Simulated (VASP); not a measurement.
Wanted: the native input for a VASP 6.6.1 run.

```yaml
Task: molecular dynamics
Functional: PBE
Potentials_or_basis: VASP PAW PBE potentials, release 64 (Be, Te)
Cutoff: 520 eV
k_mesh: 2 × 2 × 2, shifted
Occupations: fermi-dirac, width 0.1034 eV
Spin: no spin polarisation
Dipole_correction: no
Further_INCAR_settings: LREAL = Auto; ALGO = Normal; EDIFF = 1e-05; ISYM = 0; IBRION = 0; POTIM = 6.0; NSW = 30
```

The structure of BeTe lies in POSCAR:

```
BeTe
1.0
    5.6129030972      0.0000000000     -5.6129030972
    0.0000000000      5.6129030972     -5.6129030972
    5.6129030972      5.6129030972      0.0000000000
Be Te
8 8
Direct
    0.5000000000      0.5000000000      0.0000000000
    0.5000000000      0.5000000000      0.5000000000
    0.5000000000      0.0000000000      0.0000000000
    0.5000000000      0.0000000000      0.5000000000
    0.0000000000      0.5000000000      0.0000000000
    0.0000000000      0.5000000000      0.5000000000
    0.0000000000      0.0000000000      0.0000000000
    0.0000000000      0.0000000000      0.5000000000
    0.1250000000      0.1250000000      0.1250000000
    0.1250000000      0.1250000000      0.6250000000
    0.1250000000      0.6250000000      0.1250000000
    0.1250000000      0.6250000000      0.6250000000
    0.6250000000      0.1250000000      0.1250000000
    0.6250000000      0.1250000000      0.6250000000
    0.6250000000      0.6250000000      0.1250000000
    0.6250000000      0.6250000000      0.6250000000
```

This cell differs from its parent crystal: dynamics (nvt langevin) at 1200 K, volume x 1.04, from the last frame before.

The input as run:

INCAR

```
PREC = Accurate
ENCUT = 520
EDIFF = 1E-5
ISMEAR = -1
SIGMA = 0.1034
LREAL = Auto
LASPH = True
NELM = 100
ALGO = Normal
ISIF = 2
LWAVE = False
LCHARG = False
GGA = PE
IBRION = 0
NSW = 30
POTIM = 6.0
TEBEG = 1200.0
TEEND = 1200.0
ISYM = 0
NELMIN = 4
RANDOM_SEED = 78612 0 0
MDALGO = 3
LANGEVIN_GAMMA = 5 5
```

KPOINTS

```
Automatic mesh
0
Gamma
  2 2 2
  0.5 0.5 0.5
```

Potentials or basis: VASP PAW PBE potentials, release 64 (Be, Te).

Run with:

```console
$ cat potpaw_PBE.64/Be/POTCAR potpaw_PBE.64/Te/POTCAR > POTCAR
$ mpirun -np 1 vasp_std > vasp.out
```

Run time: 54 min on 1 thread of AMD EPYC 9R45 96-Core Processor (Zen 5), on a shared host, peak memory 0.8 GiB.
